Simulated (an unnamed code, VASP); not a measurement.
**One calculation of Hf, two programs**

File INCAR:

```
ALGO = Normal
EDIFF = 1E-6
ENCUT = 500
GGA = PE
GGA_COMPAT = F
ISIF = 2
ISMEAR = 0
LASPH = T
LCHARG = T
LELF = T
LREAL = F
LVHAR = T
LWAVE = F
NBANDS = 17
NELM = 120
PREC = Accurate
SIGMA = 0.1
```

KPOINTS

```
k-points
0
Gamma
  14 14 8
```

The input POSCAR:

```
Hf
1.0
    3.2391826476     -0.0959009557      0.0111564778
   -1.7026439877      2.8428940921      0.0067966080
    0.0176517220      0.0226083660      5.2181828380
Hf
2
Direct
    0.3420663176      0.6765748377      0.2502590059
    0.6579336824      0.3234251623      0.7497409941
```

Input for the unnamed code:

```yaml
crystal:
  lattice:
    - [3.2391826476, -0.0959009557, 0.0111564778]
    - [-1.7026439877, 2.8428940921, 0.006796608]
    - [0.017651722, 0.022608366, 5.218182838]
  atoms:
    - { symbol: Hf, position: [0.3420663176, 0.6765748377, 0.2502590059] }
    - { symbol: Hf, position: [0.6579336824, 0.3234251623, 0.7497409941] }
basis:
  ecutwfc: 420
kpoints:
  mp_grid: { grid: [14, 14, 8] }
hamiltonian:
  xc: pbe
scf:
  occupations: { method: gaussian, width: 0.1 }
output:
  forces: true
  stress: true
  eigenvalues: true
```

Change from the starting cell: all atoms moved at random, cell strained at random.

Alike in both runs: task single point; functional PBE; k mesh 14 × 14 × 8; occupations gaussian, width 0.1 eV; no spin polarisation.

|  | VASP | unnamed code |
| --- | --- | --- |
| version | VASP 6.6.1 | unnamed code |
| potentials or method | VASP PAW PBE potentials, release 64 (Hf_pv) | scalar-relativistic, plane waves, PAW |
| plane-wave cutoff (eV) | 500 | 420 |
| valence electrons in the cell | 20 | 52 |

VASP gave:

* gap on the k mesh at the Fermi level (eV): none
* pressure (GPa): -4.9
* traceless stress, the component that is largest in VASP (GPa): 3.48
* rms of the force components (eV/Å): 0.080

**Question.** Estimate the unnamed code's values.

**Answer.** gap on the k mesh at the Fermi level (eV): none; pressure (GPa): -4.5; traceless stress, the component that is largest in VASP (GPa): 3.50; rms of the force components (eV/Å): 0.081.

Atom by atom the forces differ by 0.001 eV/Å (rms over components). A gap of «none» marks a metal or a gap that the smearing closes. VASP's potentials hold 20 valence electrons a cell and the unnamed code's 52, so a difference there can come from the potentials and not from the codes.

Spin-orbit coupling is off throughout.

Cost of the runs:

|  | unnamed code | VASP |
| --- | --- | --- |
| wall time | 36 s | not given |
| run on | 1 thread | 1 core |
| processor | not recorded | virtual AMD Turin |
| launch command | `dft run input.yaml --threads 1 --pin off --max-ram 1331MiB --backend cpu --events-out ev --progress --plain --runs-dir out` | `mpirun -np 1 vasp_std > vasp.out` |

Each run was timed once on a shared host, so it is rough. A time includes anything else that the run computed. The unnamed code was a development build.
